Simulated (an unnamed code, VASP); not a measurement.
VN2 in VASP and in the unnamed code

```
V N
1.0
    -2.19202    2.19918    2.48066
     2.15573   -2.21829    2.46583
     2.16030    2.18657   -2.49716
V N
2 4
Direct
  0.21657 0.22596 0.95640
  0.73531 0.74276 0.97803
  0.10909 0.61171 0.71499
  0.62785 0.88406 0.49312
  0.86686 0.35896 0.24898
  0.36632 0.10696 0.49915
```

Change from the starting cell: kmesh displaced: [6, 6, 6] Gamma-centred.

Alike in both runs: task single point; functional PBEsol; k mesh 6 × 6 × 6; occupations gaussian, width 0.1 eV; no spin polarisation.

|  | VASP | unnamed code |
| --- | --- | --- |
| version | VASP 6.6.1 | unnamed code |
| potentials or method | VASP PAW PBE potentials, release 64 (V_sv, N), cutoff 520 eV | scalar-relativistic, plane waves, PAW |
| valence electrons in the cell | 46 | 46 |

|  | VASP | unnamed code | unnamed code less VASP |
| --- | --- | --- | --- |
| gap on the k mesh at the Fermi level (eV) | none | none | - |
| pressure (GPa) | -14.1 | -14.8 | -0.68 |
| traceless stress, the component that is largest in VASP (GPa) | 8.08 | 8.26 | +0.180 |
| rms of the force components (eV/Å) | 1.127 | 1.136 | +0.0088 |

VASP's potentials were made for PBE, not for PBEsol. Atom by atom the forces differ by 0.028 eV/Å (rms over components). A gap of «none» marks a metal or a gap that the smearing closes.

Run times:

- unnamed code: 31 s of wall time on 1 thread of an Intel Xeon at 2.5 GHz (Skylake/Cascade Lake), started by `dft run input.yaml --threads 1 --pin off --max-ram 2560MiB --backend cpu --events-out ev --progress --plain --runs-dir out`.

Each time is that of a single run on a host shared with other jobs, which can slow it. A time includes anything else that the run computed. The unnamed code was a development build. These times show the scale of the cost.
